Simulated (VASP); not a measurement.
# RbLi3 (Pm-3m) in VASP: further runs

The runs below take RbLi3 through single point, with PBE.

All numbers are computed with VASP 6.6.1; they aren't measurements. Logs are shortened: lines on timing, memory, paths and dates and some standing lists are left out, and cuts for length are marked.

## Step 1: The cell of the first run

Symmetry: Pm-3m, No. 221, cubic system. The conventional cell has a = 4.229 Å, b = 4.229 Å, c = 4.229 Å, α = 90.00°, β = 90.00°, γ = 90.00°. Within 3.9 Å of Rb (site symmetry m-3m) lie 12 Li at 2.99 Å. Within 3.9 Å of Li (site symmetry 4/mmm) lie 4 Rb at 2.99 Å and 8 Li at 2.99 Å.

## Step 2: Single point, PBE

Input file INCAR:

```
PREC = Accurate
ENCUT = 750
EDIFF = 1E-6
ISMEAR = 0
SIGMA = 0.1
LREAL = False
LASPH = True
NELM = 120
ALGO = Normal
ISIF = 2
LWAVE = False
LCHARG = False
GGA = PE
NBANDS = 17
GGA_COMPAT = False
```

Input file KPOINTS:

```
regular mesh
0
Gamma
  4 4 4
```

Input file POSCAR:

```
RbLi3
1.0
    4.2291749709      0.0000000000      0.0000000000
    0.0000000000      4.2291749709      0.0000000000
    0.0000000000      0.0000000000      4.2291749709
Rb Li
1 3
Direct
    0.0000000000      0.0000000000      0.0000000000
    0.0000000000      0.5000000000      0.5000000000
    0.5000000000      0.0000000000      0.5000000000
    0.5000000000      0.5000000000      0.0000000000
```

Potentials or basis: VASP PAW PBE potentials, release 64 (Rb_sv, Li_sv).

On the command line:

```console
$ cat potpaw_PBE.64/Rb_sv/POTCAR potpaw_PBE.64/Li_sv/POTCAR > POTCAR
$ mpirun -np 1 vasp_std > vasp.out
```

OUTCAR:

```text
PREC = Accurate
   ENCUT = 750
   EDIFF = 1E-6
   ISMEAR = 0
   LREAL = False
   LASPH = True
   NELM = 120
   ISIF = 2
   GGA = PE

 ion  position               nearest neighbor table
   1  0.000  0.000  0.000-   2 2.99   3 2.99   4 2.99   2 2.99   3 2.99   2 2.99   4 2.99   2 2.99
                             3 2.99   4 2.99   3 2.99   4 2.99
   2  0.000  0.500  0.500-   1 2.99   1 2.99   1 2.99   1 2.99
   3  0.500  0.000  0.500-   1 2.99   1 2.99   1 2.99   1 2.99
   4  0.500  0.500  0.000-   1 2.99   1 2.99   1 2.99   1 2.99

  LATTYP: Found a simple cubic cell.
 ALAT       =     4.2291749709

  Lattice vectors:

 A1 = (   4.2291749709,   0.0000000000,   0.0000000000)
 A2 = (   0.0000000000,   4.2291749709,   0.0000000000)
 A3 = (   0.0000000000,   0.0000000000,   4.2291749709)

Analysis of symmetry for initial positions (statically):
=====================================================================
 Subroutine PRICEL returns:
 Original cell was already a primitive cell.

 Routine SETGRP: Setting up the symmetry group for a
 simple cubic supercell.

 Subroutine GETGRP returns: Found 48 space group operations
 (whereof 48 operations were pure point group operations)
 out of a pool of 48 trial point group operations.

The static configuration has the point symmetry O_h .

Analysis of symmetry for dynamics (positions and initial velocities):
=====================================================================
 Subroutine PRICEL returns:
 Original cell was already a primitive cell.

 Routine SETGRP: Setting up the symmetry group for a
 simple cubic supercell.

 Subroutine GETGRP returns: Found 48 space group operations
 (whereof 48 operations were pure point group operations)
 out of a pool of 48 trial point group operations.

The dynamic configuration has the point symmetry O_h .

 Subroutine INISYM returns: Found 48 space group operations
 (whereof 48 operations are pure point group operations),
 and found     1 'primitive' translations

----------------------------------------------------------------------------------------

                                     Primitive cell

  volume of cell :      75.6427

  direct lattice vectors                    reciprocal lattice vectors
     4.229174971  0.000000000  0.000000000     0.236452738  0.000000000  0.000000000
     0.000000000  4.229174971  0.000000000     0.000000000  0.236452738  0.000000000
     0.000000000  0.000000000  4.229174971     0.000000000  0.000000000  0.236452738

  length of vectors
     4.229174971  4.229174971  4.229174971     0.236452738  0.236452738  0.236452738

  position of ions in fractional coordinates (direct lattice)
     0.000000000  0.000000000  0.000000000
     0.000000000  0.500000000  0.500000000
     0.500000000  0.000000000  0.500000000
     0.500000000  0.500000000  0.000000000

  ion indices of the primitive-cell ions
   primitive index   ion index
                 1           1
                 2           2
                 3           3
                 4           4

----------------------------------------------------------------------------------------

 KPOINTS: regular mesh

Automatic generation of k-mesh.
 Grid dimensions read from file:
 generate k-points for:    4    4    4

 Generating k-lattice:

  Cartesian coordinates                     Fractional coordinates (reciprocal lattice)
     0.059113184  0.000000000  0.000000000     0.250000000  0.000000000  0.000000000
     0.000000000  0.059113184  0.000000000     0.000000000  0.250000000  0.000000000
     0.000000000  0.000000000  0.059113184     0.000000000  0.000000000  0.250000000

  Length of vectors
     0.059113184  0.059113184  0.059113184

  Shift w.r.t. Gamma in fractional coordinates (k-lattice)
     0.000000000  0.000000000  0.000000000

 Subroutine IBZKPT returns following result:
 ===========================================

 Found     10 irreducible k-points:

 Following reciprocal coordinates:
            Coordinates               Weight
  0.000000  0.000000  0.000000      1.000000
  0.250000  0.000000  0.000000      6.000000
  0.500000  0.000000  0.000000      3.000000
  0.250000  0.250000  0.000000     12.000000
  0.500000  0.250000  0.000000     12.000000
  0.500000  0.500000  0.000000      3.000000
  0.250000  0.250000  0.250000      8.000000
  0.500000  0.250000  0.250000     12.000000
  0.500000  0.500000  0.250000      6.000000
  0.500000  0.500000  0.500000      1.000000
   k-points           NKPTS =     10   k-points in BZ     NKDIM =     10   number of bands    NBANDS=     17
   number of dos      NEDOS =    301   number of ions     NIONS =      4
   total plane-waves  NPLWV =  64000
   dimension x,y,z NGX =    40 NGY =   40 NGZ =   40
   dimension x,y,z NGXF=    80 NGYF=   80 NGZF=   80
   ions per type =               1   3
   NGX,Y,Z   is equivalent  to a cutoff of  15.72, 15.72, 15.72 a.u.
   NGXF,Y,Z  is equivalent  to a cutoff of  31.45, 31.45, 31.45 a.u.
 SYSTEM =  unknown system
   PREC   = accura    normal or accurate (medium, high low for compatibility)
   ISTART =      0    job   : 0-new  1-cont  2-samecut
   ICHARG =      2    charge: 1-file 2-atom 10-const
   ISPIN  =      1    spin polarized calculation?
   LNONCOLLINEAR =      F non collinear calculations
   LSORBIT =      F    spin-orbit coupling
   LASPH  =      T    aspherical Exc in radial PAW
   ENCUT  =  750.0 eV  55.12 Ry    7.42 a.u.   9.44  9.44  9.44*2*pi/ulx,y,z
   NELM   =    120;   NELMIN=  2; NELMDL= -5     # of ELM steps
   EDIFF  = 0.1E-05   stopping-criterion for ELM
   LREAL  =      F    real-space projection
   EDIFFG = 0.1E-04   stopping-criterion for IOM
   NSW    =      0    number of steps for IOM
   IBRION =     -1    ionic relax: 0-MD 1-quasi-New 2-CG
   NFREE  =      0    steps in history (QN), initial steepest desc. (CG)
   ISIF   =      2    stress and relaxation
   ISYM   =      2    0-nonsym 1-usesym 2-fastsym
   POTIM  = 0.5000    time-step for ionic-motion
   TEBEG  =    0.0;   TEEND  =   0.0 temperature during run
   PSTRESS=    0.0 pullay stress
   NELECT =      18.0000    total number of electrons
   NUPDOWN=      -1.0000    fix difference up-down
   EMIN   =  10.00;   EMAX   =-10.00  energy-range for DOS
   EFERMI =   0.00;   METHOD = LEGACY
   ISMEAR =     0;   SIGMA  =   0.10  broadening in eV -4-tet -1-fermi 0-gaus
   EFERMI_NEDOS =   21; number of points for ismear=-14 and -15
   IALGO  =     38    algorithm
   IMIX   =      4    mixing-type and parameters
     AMIX     =   0.40;   BMIX     =  1.00
     AMIX_MAG =   1.60;   BMIX_MAG =  1.00
  volume/ion in A,a.u.               =      18.91       127.62
  Fermi-wavevector in a.u.,A,eV,Ry     =   1.014480  1.917089 14.002694  1.029169
  Thomas-Fermi vector in A             =   2.147710
   LORBIT       =      0    0 simple, 1 ext, 2 COOP (PROOUT), +10 PAW based schemes
   GGA     = PE    functional components
   LHFCALC =     F    Hartree Fock is set to
   AEXX    =    0.0000 exact exchange contribution
   IVDW    =     0    specifies the selected vdW correction
   LEPSILON=     F    determine dielectric tensor
   LRPA    =     F    only Hartree local field effects (RPA)
 non-spin polarized calculation
 Gauss-broadening in eV      SIGMA  =   0.10
  energy-cutoff  :      750.00
  volume of cell :       75.64
 maximum number of plane-waves:      3575
 NGX is ok and might be reduce to    40

 number of electron      18.0000008 magnetization

 Free energy of the ion-electron system (eV)
  ---------------------------------------------------
  ext. energy  EPLUGINS =         0.00000000
  ---------------------------------------------------
  free energy    TOTEN  =        -3.90971089 eV

  energy without entropy =       -3.90429761  energy(sigma->0) =       -3.90700425

 E-fermi :   3.3945     XC(G=0):  -8.3010

 val. band max:        3.3941676091   @ k =   0.5000   0.5000   0.5000
 cond. band min:       3.5363650953   @ k =   0.2500   0.2500   0.0000
 fundamental gap:      0.1421974862
 Fermi energy:         3.3945378675

 k-point     1 :       0.0000    0.0000    0.0000
  band No.  band energies     occupation
      1     -44.2285      2.00000
      2     -44.2039      2.00000
      3     -44.2039      2.00000
      4     -25.7131      2.00000
      5      -9.8684      2.00000
      6      -9.8684      2.00000
[... 9 lines left out ...]
     16       8.3600      0.00000
     17       8.7769      0.00000

 k-point     2 :       0.2500    0.0000    0.0000
  band No.  band energies     occupation
      1     -44.2253      2.00000
      2     -44.2069      2.00000
      3     -44.2038      2.00000
      4     -25.7056      2.00000
      5     -10.0434      2.00000
      6      -9.8451      2.00000
[... 9 lines left out ...]
     16       8.5818      0.00000
     17      10.1034      0.00000

 k-point     3 :       0.5000    0.0000    0.0000
  band No.  band energies     occupation
      1     -44.2201      2.00000
      2     -44.2120      2.00000
      3     -44.2038      2.00000
      4     -25.6981      2.00000
      5     -10.2080      2.00000
      6      -9.8214      2.00000
[... 9 lines left out ...]
     16       8.8470      0.00000
     17       9.3412      0.00000

 k-point     4 :       0.2500    0.2500    0.0000
  band No.  band energies     occupation
      1     -44.2225      2.00000
      2     -44.2079      2.00000
      3     -44.2056      2.00000
      4     -25.6978      2.00000
      5     -10.0237      2.00000
      6     -10.0225      2.00000
[... 9 lines left out ...]
     16      10.2258      0.00000
     17      10.3108      0.00000
[... 63 lines left out ...]
      1     -44.2159      2.00000
      2     -44.2119      2.00000
      3     -44.2078      2.00000
      4     -25.6815      2.00000
      5     -10.1752      2.00000
      6      -9.9877      2.00000
[... 9 lines left out ...]
     16       9.7722      0.00000
     17      10.8248      0.00000

 k-point     9 :       0.5000    0.5000    0.2500
  band No.  band energies     occupation
      1     -44.2118      2.00000
      2     -44.2118      2.00000
      3     -44.2118      2.00000
      4     -25.6730      2.00000
      5     -10.1598      2.00000
      6     -10.1598      2.00000
[... 9 lines left out ...]
     16      10.1302      0.00000
     17      11.5197      0.00000

 k-point    10 :       0.5000    0.5000    0.5000
  band No.  band energies     occupation
      1     -44.2117      2.00000
      2     -44.2117      2.00000
      3     -44.2117      2.00000
      4     -25.6641      2.00000
      5     -10.1467      2.00000
      6     -10.1467      2.00000
[... 9 lines left out ...]
     16      10.5023      0.00000
     17      10.5023      0.00000

------------------------ aborting loop because EDIFF is reached ----------------------------------------

  FORCE on cell =-STRESS in cart. coord.  units (eV):
  Direction    XX          YY          ZZ          XY          YZ          ZX
  --------------------------------------------------------------------------------------
  -------------------------------------------------------------------------------------
  Total        5.7850568      5.7850568      5.7850568     -0.0000000     -0.0000000      0.0000000
  in kB      122.5324881    122.5324881    122.5324881     -0.0000000     -0.0000000      0.0000000
  external PRESSURE =     122.5324881 kB  Pullay stress =       0.0000000 kB

 VOLUME and BASIS-vectors are now :
 -----------------------------------------------------------------------------
  energy-cutoff  :      750.00
  volume of cell :       75.64
      direct lattice vectors                 reciprocal lattice vectors
     4.229174971  0.000000000  0.000000000     0.236452738  0.000000000  0.000000000
     0.000000000  4.229174971  0.000000000     0.000000000  0.236452738  0.000000000
     0.000000000  0.000000000  4.229174971     0.000000000  0.000000000  0.236452738

 POSITION                                       TOTAL-FORCE (eV/Angst)
 -----------------------------------------------------------------------------------
      0.00000      0.00000      0.00000         0.000000      0.000000      0.000000
      0.00000      2.11459      2.11459         0.000000      0.000000      0.000000
      2.11459      0.00000      2.11459         0.000000      0.000000      0.000000
      2.11459      2.11459      0.00000         0.000000      0.000000      0.000000
 -----------------------------------------------------------------------------------
    total drift:                                0.000000      0.000000     -0.000000

  FREE ENERGIE OF THE ION-ELECTRON SYSTEM (eV)
  ---------------------------------------------------
  free  energy   TOTEN  =        -3.9097108939 eV

  energy  without entropy=       -3.9042976054  energy(sigma->0) =       -3.90700425
```

Run time: 25 s. Hardware: 1 thread of Intel Xeon 8481C, shared host; peak memory 0.24 GiB.

What came out:

```
Free energy            : -3.9097 eV
Pressure               : 12.3 GPa
Band gap on the k mesh : zero (bands 9 and 10 overlap by 0.59 eV)
```

Caveat: the k points lie up to 0.37 Å⁻¹ apart, too coarse for converged energies and pressures of a metal.

## Step 3: Single point, PBE

This run uses another cell than the first one, of 34.82 Å³/atom.

Input file INCAR:

```
SYSTEM = RbLi3
ALGO     = Normal         ! electronic algorithm
EDIFF    = 1E-6           ! SCF threshold, eV
ENCUT    = 750            ! plane-wave cutoff, eV
GGA      = PE             ! functional
GGA_COMPAT= .FALSE.      
ISIF     = 2              ! what is computed and relaxed
ISMEAR   = 0              ! smearing method
LASPH    = .TRUE.         ! aspherical terms in the spheres
LCHARG   = .TRUE.         ! write CHGCAR
LELF     = .TRUE.         ! ELF
LREAL    = .FALSE.        ! projectors in reciprocal space
LVHAR    = .TRUE.       
LWAVE    = .FALSE.        ! write WAVECAR
NBANDS   = 17             ! bands
NELM     = 120            ! most SCF steps
PREC     = Accurate       ! precision mode
SIGMA    = 0.1            ! smearing width, eV
```

Input file KPOINTS:

```
k-points
0
G
  4 4 4
  0 0 0
```

Input file POSCAR:

```
RbLi3
1.0
    5.1835612275      0.0000000000      0.0000000000
    0.0000000000      5.1835612275      0.0000000000
    0.0000000000      0.0000000000      5.1835612275
Rb Li
1 3
Direct
    0.0000000000      0.0000000000      0.0000000000
    0.0000000000      0.5000000000      0.5000000000
    0.5000000000      0.0000000000      0.5000000000
    0.5000000000      0.5000000000      0.0000000000
```

Potentials or basis: VASP PAW PBE potentials, release 64 (Rb_sv, Li_sv).

On the command line:

```console
$ cat potpaw_PBE.64/Rb_sv/POTCAR potpaw_PBE.64/Li_sv/POTCAR > POTCAR
$ mpirun -np 1 vasp_std > vasp.out
```

It took 57 s on 1 thread of Intel Xeon (Emerald Rapids), shared host; peak memory 0.31 GiB.

Results (log left out):

```
Free energy            : -5.5503 eV
Pressure               : 0.3 GPa
Band gap on the k mesh : zero (bands 9 and 10 overlap by 1.57 eV)
```

Levels at points of the mesh, in eV from the Fermi level:
```csv
k point,band 6,band 7,band 8,band 9,band 10,band 11,band 12,band 13
"(0.00, 0.00, 0.00)",-12.23,-12.23,-3.01,1.39,1.39,1.39,1.43,1.43
"(0.50, 0.00, 0.00)",-12.22,-12.22,-1.75,-1.60,1.50,1.50,1.53,3.23
"(0.50, 0.50, 0.00)",-12.27,-12.22,-1.07,-0.50,-0.18,-0.18,2.38,2.38
"(0.50, 0.50, 0.50)",-12.27,-12.27,-0.14,0.49,0.49,0.49,0.66,0.66
```

The gap in the log of VASP goes by the Fermi energy; the results here count the filled bands.